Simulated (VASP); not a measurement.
# SnGe5Se6 (Pmmm) in VASP: notebook

The runs below take SnGe5Se6 through single point, with PBE.

Everything below comes from runs of VASP 6.6.1. Logs are shortened: lines on timing, memory, paths and dates and some standing lists are left out, and cuts for length are marked.

## 1. The cell of the first run

Symmetry: Pmmm, No. 47, orthorhombic system. The conventional cell has a = 4.042 Å, b = 5.735 Å, c = 12.169 Å, α = 90.00°, β = 90.00°, γ = 90.00°. Sn (site symmetry mmm) has 6 Se at 2.87 to 2.96 Å within 3.8 Å. Within 3.7 Å of Ge (site symmetry mm2) lie 6 Se at 2.81 to 2.87 Å. Within 3.7 Å of Ge (site symmetry mm2) lie 6 Se at 2.84 to 2.90 Å. Within 3.8 Å of Ge (site symmetry mmm) lie 6 Se at 2.85 to 2.87 Å. Within 3.8 Å of Se (site symmetry mmm) lie 2 Sn at 2.87 Å and 4 Ge at 2.90 Å. Se (site symmetry mm2) has 4 Ge at 2.81 to 2.87 Å and 2 Sn at 2.96 Å within 3.7 Å. Se (site symmetry mm2) has 6 Ge at 2.84 to 2.87 Å within 3.7 Å. Se (site symmetry mmm) has 6 Ge at 2.82 to 2.87 Å within 3.7 Å.

## 2. Single point, PBE

The input, INCAR:

```
ALGO = Normal ; EDIFF = 1E-7
ENCUT = 520 ; GGA = PE
ISIF = 2 ; ISMEAR = 0
LASPH = True ; LCHARG = True
LELF = True ; LREAL = False
LVHAR = True ; LWAVE = False
NBANDS = 72 ; NELM = 80
PREC = Accurate ; SIGMA = 0.1
```

The input, KPOINTS:

```
k-points
0
Gamma
  4 4 2
```

The input, POSCAR:

```
SnGe5Se6
1.0
    4.0420294917      0.0000000000      0.0000000000
    0.0000000000      5.7348428535      0.0000000000
    0.0000000000      0.0000000000     12.1688253324
Sn Ge Se
1 5 6
Direct
    0.0000000000      0.0000000000      0.0000000000
    0.0000000000      0.0000000000      0.6619691336
    0.5000000000      0.5000000000      0.8289001431
    0.5000000000      0.5000000000      0.1710998569
    0.0000000000      0.0000000000      0.3380308664
    0.5000000000      0.5000000000      0.5000000000
    0.0000000000      0.5000000000      0.0000000000
    0.5000000000      0.0000000000      0.1779783523
    0.0000000000      0.5000000000      0.3348064384
    0.5000000000      0.0000000000      0.5000000000
    0.0000000000      0.5000000000      0.6651935616
    0.5000000000      0.0000000000      0.8220216477
```

Potentials or basis: VASP PAW PBE potentials, release 64 (Sn_d, Ge_d, Se).

Started as:

```console
$ cat potpaw_PBE.64/Sn_d/POTCAR potpaw_PBE.64/Ge_d/POTCAR potpaw_PBE.64/Se/POTCAR > POTCAR
$ mpirun -np 1 vasp_std > vasp.out
```

OUTCAR:

```text
EDIFF = 1E-7
   ENCUT = 520
   GGA = PE
   ISIF = 2
   ISMEAR = 0
   LASPH = True
   LREAL = False
   NELM = 80
   PREC = Accurate

 ion  position               nearest neighbor table
   1  0.000  0.000  0.000-   7 2.87   7 2.87  12 2.96   8 2.96   8 2.96  12 2.96
   2  0.000  0.000  0.662-  12 2.81  12 2.81  10 2.82  10 2.82
   3  0.500  0.500  0.829-  11 2.84  11 2.84
   4  0.500  0.500  0.171-   9 2.84   9 2.84
   5  0.000  0.000  0.338-   8 2.81   8 2.81  10 2.82  10 2.82
   6  0.500  0.500  0.500-   9 2.85  11 2.85   9 2.85  11 2.85
   7  0.000  0.500  0.000-   1 2.87   1 2.87
   8  0.500  0.000  0.178-   5 2.81   5 2.81   1 2.96   1 2.96
   9  0.000  0.500  0.335-   4 2.84   4 2.84   6 2.85   6 2.85
  10  0.500  0.000  0.500-   2 2.82   5 2.82   2 2.82   5 2.82
  11  0.000  0.500  0.665-   3 2.84   3 2.84   6 2.85   6 2.85
  12  0.500  0.000  0.822-   2 2.81   2 2.81   1 2.96   1 2.96

  LATTYP: Found a simple orthorhombic cell.
 ALAT       =     4.0420294917
 B/A-ratio  =     1.4188028230
 C/A-ratio  =     3.0105731186

  Lattice vectors:

 A1 = (   4.0420294917,   0.0000000000,   0.0000000000)
 A2 = (   0.0000000000,   5.7348428535,   0.0000000000)
 A3 = (   0.0000000000,   0.0000000000,  12.1688253324)

Analysis of symmetry for initial positions (statically):
=====================================================================
 Subroutine PRICEL returns:
 Original cell was already a primitive cell.

 Routine SETGRP: Setting up the symmetry group for a
 simple orthorhombic supercell.

 Subroutine GETGRP returns: Found  8 space group operations
 (whereof  8 operations were pure point group operations)
 out of a pool of  8 trial point group operations.

The static configuration has the point symmetry D_2h.

Analysis of symmetry for dynamics (positions and initial velocities):
=====================================================================
 Subroutine PRICEL returns:
 Original cell was already a primitive cell.

 Routine SETGRP: Setting up the symmetry group for a
 simple orthorhombic supercell.

 Subroutine GETGRP returns: Found  8 space group operations
 (whereof  8 operations were pure point group operations)
 out of a pool of  8 trial point group operations.

The dynamic configuration has the point symmetry D_2h.

 Subroutine INISYM returns: Found  8 space group operations
 (whereof  8 operations are pure point group operations),
 and found     1 'primitive' translations

----------------------------------------------------------------------------------------

                                     Primitive cell

  volume of cell :     282.0783

  direct lattice vectors                    reciprocal lattice vectors
     4.042029492  0.000000000  0.000000000     0.247400471  0.000000000  0.000000000
     0.000000000  5.734842854  0.000000000     0.000000000  0.174372694  0.000000000
     0.000000000  0.000000000 12.168825332     0.000000000  0.000000000  0.082177201

  length of vectors
     4.042029492  5.734842854 12.168825332     0.247400471  0.174372694  0.082177201

  position of ions in fractional coordinates (direct lattice)
     0.000000000  0.000000000  0.000000000
     0.000000000  0.000000000  0.661969134
     0.500000000  0.500000000  0.828900143
     0.500000000  0.500000000  0.171099857
     0.000000000  0.000000000  0.338030866
     0.500000000  0.500000000  0.500000000
     0.000000000  0.500000000  0.000000000
     0.500000000  0.000000000  0.177978352
     0.000000000  0.500000000  0.334806438
     0.500000000  0.000000000  0.500000000
     0.000000000  0.500000000  0.665193562
     0.500000000  0.000000000  0.822021648

  ion indices of the primitive-cell ions
   primitive index   ion index
                 1           1
                 2           2
                 3           3
                 4           4
                 5           5
                 6           6
                 7           7
                 8           8
                 9           9
                10          10
                11          11
                12          12

----------------------------------------------------------------------------------------

 KPOINTS: k-points

Automatic generation of k-mesh.
 Grid dimensions read from file:
 generate k-points for:    4    4    2

 Generating k-lattice:

  Cartesian coordinates                     Fractional coordinates (reciprocal lattice)
     0.061850118  0.000000000  0.000000000     0.250000000  0.000000000  0.000000000
     0.000000000  0.043593174  0.000000000     0.000000000  0.250000000  0.000000000
     0.000000000  0.000000000  0.041088600     0.000000000  0.000000000  0.500000000

  Length of vectors
     0.061850118  0.043593174  0.041088600

  Shift w.r.t. Gamma in fractional coordinates (k-lattice)
     0.000000000  0.000000000  0.000000000

 Subroutine IBZKPT returns following result:
 ===========================================

 Found     18 irreducible k-points:

 Following reciprocal coordinates:
            Coordinates               Weight
  0.000000  0.000000  0.000000      1.000000
  0.250000  0.000000  0.000000      2.000000
  0.500000  0.000000  0.000000      1.000000
  0.000000  0.250000  0.000000      2.000000
  0.250000  0.250000  0.000000      4.000000
  0.500000  0.250000  0.000000      2.000000
[... 10 lines left out ...]
  0.250000  0.500000  0.500000      2.000000
  0.500000  0.500000  0.500000      1.000000
   k-points           NKPTS =     18   k-points in BZ     NKDIM =     18   number of bands    NBANDS=     72
   number of dos      NEDOS =    301   number of ions     NIONS =     12
   total plane-waves  NPLWV = 138240
   dimension x,y,z NGX =    30 NGY =   48 NGZ =   96
   dimension x,y,z NGXF=    60 NGYF=   96 NGZF=  192
   ions per type =               1   5   6
   NGX,Y,Z   is equivalent  to a cutoff of  12.34, 13.91, 13.12 a.u.
   NGXF,Y,Z  is equivalent  to a cutoff of  24.68, 27.83, 26.23 a.u.
 SYSTEM =  unknown system
   PREC   = accura    normal or accurate (medium, high low for compatibility)
   ISTART =      0    job   : 0-new  1-cont  2-samecut
   ICHARG =      2    charge: 1-file 2-atom 10-const
   ISPIN  =      1    spin polarized calculation?
   LNONCOLLINEAR =      F non collinear calculations
   LSORBIT =      F    spin-orbit coupling
   LASPH  =      T    aspherical Exc in radial PAW
   ENCUT  =  520.0 eV  38.22 Ry    6.18 a.u.   7.52 10.66 22.63*2*pi/ulx,y,z
   NELM   =     80;   NELMIN=  2; NELMDL= -5     # of ELM steps
   EDIFF  = 0.1E-06   stopping-criterion for ELM
   LREAL  =      F    real-space projection
   EDIFFG = 0.1E-05   stopping-criterion for IOM
   NSW    =      0    number of steps for IOM
   IBRION =     -1    ionic relax: 0-MD 1-quasi-New 2-CG
   NFREE  =      0    steps in history (QN), initial steepest desc. (CG)
   ISIF   =      2    stress and relaxation
   ISYM   =      2    0-nonsym 1-usesym 2-fastsym
   POTIM  = 0.5000    time-step for ionic-motion
   TEBEG  =    0.0;   TEEND  =   0.0 temperature during run
   PSTRESS=    0.0 pullay stress
   NELECT =     120.0000    total number of electrons
   NUPDOWN=      -1.0000    fix difference up-down
   EMIN   =  10.00;   EMAX   =-10.00  energy-range for DOS
   EFERMI =   0.00;   METHOD = LEGACY
   ISMEAR =     0;   SIGMA  =   0.10  broadening in eV -4-tet -1-fermi 0-gaus
   EFERMI_NEDOS =   21; number of points for ismear=-14 and -15
   IALGO  =     38    algorithm
   IMIX   =      4    mixing-type and parameters
     AMIX     =   0.40;   BMIX     =  1.00
     AMIX_MAG =   1.60;   BMIX_MAG =  1.00
  volume/ion in A,a.u.               =      23.51       158.63
  Fermi-wavevector in a.u.,A,eV,Ry     =   1.231247  2.326720 20.626029  1.515970
  Thomas-Fermi vector in A             =   2.366064
   LORBIT       =      0    0 simple, 1 ext, 2 COOP (PROOUT), +10 PAW based schemes
   GGA     = PE    functional components
   LHFCALC =     F    Hartree Fock is set to
   AEXX    =    0.0000 exact exchange contribution
   IVDW    =     0    specifies the selected vdW correction
   LEPSILON=     F    determine dielectric tensor
   LRPA    =     F    only Hartree local field effects (RPA)
 non-spin polarized calculation
 Gauss-broadening in eV      SIGMA  =   0.10
  energy-cutoff  :      520.00
  volume of cell :      282.08
 maximum number of plane-waves:      7630
   NGX = 15   NGY = 21   NGZ = 45

 number of electron     119.9999940 magnetization

 Free energy of the ion-electron system (eV)
  ---------------------------------------------------
  ext. energy  EPLUGINS =         0.00000000
  ---------------------------------------------------
  free energy    TOTEN  =       -50.33992213 eV

  energy without entropy =      -50.33150823  energy(sigma->0) =      -50.33571518

 E-fermi :   5.0961     XC(G=0):  -9.9461

 val. band max:        5.0683238638   @ k =   0.5000   0.5000   0.0000
 cond. band min:       5.1023883531   @ k =   0.0000   0.5000   0.5000
 fundamental gap:      0.0340644893
 Fermi energy:         5.0961049945

 k-point     1 :       0.0000    0.0000    0.0000
  band No.  band energies     occupation
      1     -20.0878      2.00000
      2     -20.0800      2.00000
      3     -20.0799      2.00000
      4     -20.0792      2.00000
      5     -20.0788      2.00000
      6     -20.0778      2.00000
[... 64 lines left out ...]
     71       8.8959      0.00000
     72       9.1405      0.00000

 k-point     2 :       0.2500    0.0000    0.0000
  band No.  band energies     occupation
      1     -20.0864      2.00000
      2     -20.0818      2.00000
      3     -20.0807      2.00000
      4     -20.0778      2.00000
      5     -20.0778      2.00000
      6     -20.0773      2.00000
[... 1192 lines left out ...]
 k-point    18 :       0.5000    0.5000    0.5000
  band No.  band energies     occupation
      1     -20.0846      2.00000
      2     -20.0834      2.00000
      3     -20.0812      2.00000
      4     -20.0777      2.00000
      5     -20.0773      2.00000
      6     -20.0762      2.00000
[... 64 lines left out ...]
     71       7.7140      0.00000
     72       7.8629      0.00000

------------------------ aborting loop because EDIFF is reached ----------------------------------------

  FORCE on cell =-STRESS in cart. coord.  units (eV):
  Direction    XX          YY          ZZ          XY          YZ          ZX
  --------------------------------------------------------------------------------------
  -------------------------------------------------------------------------------------
  Total       -0.0945769      0.0667281     -0.1029718      0.0000000      0.0000000      0.0000000
  in kB       -0.5371875      0.3790093     -0.5848699      0.0000000      0.0000000      0.0000000
  external PRESSURE =      -0.2476827 kB  Pullay stress =       0.0000000 kB

 VOLUME and BASIS-vectors are now :
 -----------------------------------------------------------------------------
  energy-cutoff  :      520.00
  volume of cell :      282.08
      direct lattice vectors                 reciprocal lattice vectors
     4.042029492  0.000000000  0.000000000     0.247400471  0.000000000  0.000000000
     0.000000000  5.734842854  0.000000000     0.000000000  0.174372694  0.000000000
     0.000000000  0.000000000 12.168825332     0.000000000  0.000000000  0.082177201

 POSITION                                       TOTAL-FORCE (eV/Angst)
 -----------------------------------------------------------------------------------
      0.00000      0.00000      0.00000         0.000000     -0.000000      0.000000
      0.00000      0.00000      8.05539         0.000000     -0.000000      0.007661
      2.02101      2.86742     10.08674         0.000000     -0.000000     -0.013686
      2.02101      2.86742      2.08208         0.000000     -0.000000      0.013686
      0.00000      0.00000      4.11344         0.000000     -0.000000     -0.007661
      2.02101      2.86742      6.08441         0.000000     -0.000000      0.000000
      0.00000      2.86742      0.00000         0.000000     -0.000000      0.000000
      2.02101      0.00000      2.16579         0.000000      0.000000      0.012132
      0.00000      2.86742      4.07420         0.000000     -0.000000     -0.013775
      2.02101      0.00000      6.08441         0.000000     -0.000000      0.000000
      0.00000      2.86742      8.09462         0.000000     -0.000000      0.013775
      2.02101      0.00000     10.00304         0.000000     -0.000000     -0.012132
 -----------------------------------------------------------------------------------
    total drift:                                0.000000      0.000000      0.000000

  FREE ENERGIE OF THE ION-ELECTRON SYSTEM (eV)
  ---------------------------------------------------
  free  energy   TOTEN  =       -50.3399221280 eV

  energy  without entropy=      -50.3315082325  energy(sigma->0) =      -50.33571518
```

Wall time 15 min (1 thread of Intel Xeon 8481C, shared host); peak memory 0.53 GiB.

What came out:

| Property | Result |
| --- | --- |
| Free energy | -50.3399 eV |
| Pressure | 0.0 GPa |
| Largest force | 0.014 eV/Å |
| Band gap on the k mesh | zero (bands 60 and 61 overlap by 0.03 eV) |

Forces in eV/Å, atoms in the order of the input:
```
Sn   0.000  0.000  0.000
Ge   0.000  0.000  0.008
Ge   0.000  0.000 -0.014
Ge   0.000  0.000  0.014
Ge   0.000  0.000 -0.008
Ge   0.000  0.000  0.000
Se   0.000  0.000  0.000
Se   0.000  0.000  0.012
Se   0.000  0.000 -0.014
Se   0.000  0.000  0.000
Se   0.000  0.000  0.014
Se   0.000  0.000 -0.012
```

Stress tensor (GPa, compression positive):
```
-0.05  0.00  0.00
 0.00  0.04  0.00
 0.00  0.00 -0.06
```

Caveat: the k points lie up to 0.39 Å⁻¹ apart; spin-orbit coupling is left out, which moves the levels of the heavy elements.

(Part 1 of 2 ends here.)

The gap in the log of VASP goes by the Fermi energy; the results here count the filled bands.